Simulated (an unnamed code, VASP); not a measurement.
## Two plane-wave programs on MgReP3

```
Mg Re P
1.0
     3.47951   -3.86311    0.00000
     3.47951    3.86311    0.00000
    -2.13023    0.00000    4.03103
Mg Re P
1 1 3
Direct
  0.50000 0.50000 0.00000
  0.00000 0.00000 0.00000
  0.66690 0.33310 0.50000
  0.33310 0.66690 0.50000
  0.00000 0.00000 0.50000
```

Alike in both runs: task relaxation of cell and atoms; functional PBE; k mesh 4 × 4 × 4; occupations gaussian, width 0.2 eV; no spin polarisation.

|  | VASP | unnamed code |
| --- | --- | --- |
| version | VASP 6.6.1 | unnamed code |
| potentials or method | VASP PAW PBE potentials, release 64 (Mg, Re, P), cutoff 600 eV | scalar-relativistic, plane waves, PAW |
| valence electrons in the cell | 24 | 40 |

```tsv
	VASP	unnamed code	unnamed code less VASP
gap on the k mesh at the Fermi level, each at its own relaxed structure (eV)	none	none	-
relaxed volume (Å³/atom)	16.12	16.14	+0.019
relaxed cell length with the largest relative difference (Å)	5.025	5.014	-0.0111
```

A gap of «none» marks a metal or a gap that the smearing closes. VASP's potentials hold 24 valence electrons a cell and the unnamed code's 40, so a difference there can come from the potentials and not from the codes.

The k mesh is coarse, so the values compare programs but aren't converged. Spin-orbit coupling is off throughout. Noted on VASP's run: the volume moved by over 15 %.

How long it took:

|  | VASP | unnamed code |
| --- | --- | --- |
| wall time | not given | 45 s |
| run on | 1 core | 1 thread |
| processor | AMD EPYC 7R13 (Zen 3) | Arm Neoverse V1 |
| launch command | `mpirun -np 1 vasp_std > vasp.out` | `dft run input.yaml --threads 1 --pin off --max-ram 2560MiB --backend cpu --events-out ev --progress --plain --runs-dir out` |

Each run was timed once on a shared host, so it is rough. The unnamed code's time covers its whole relaxation, of 10 steps. The unnamed code was a development build.
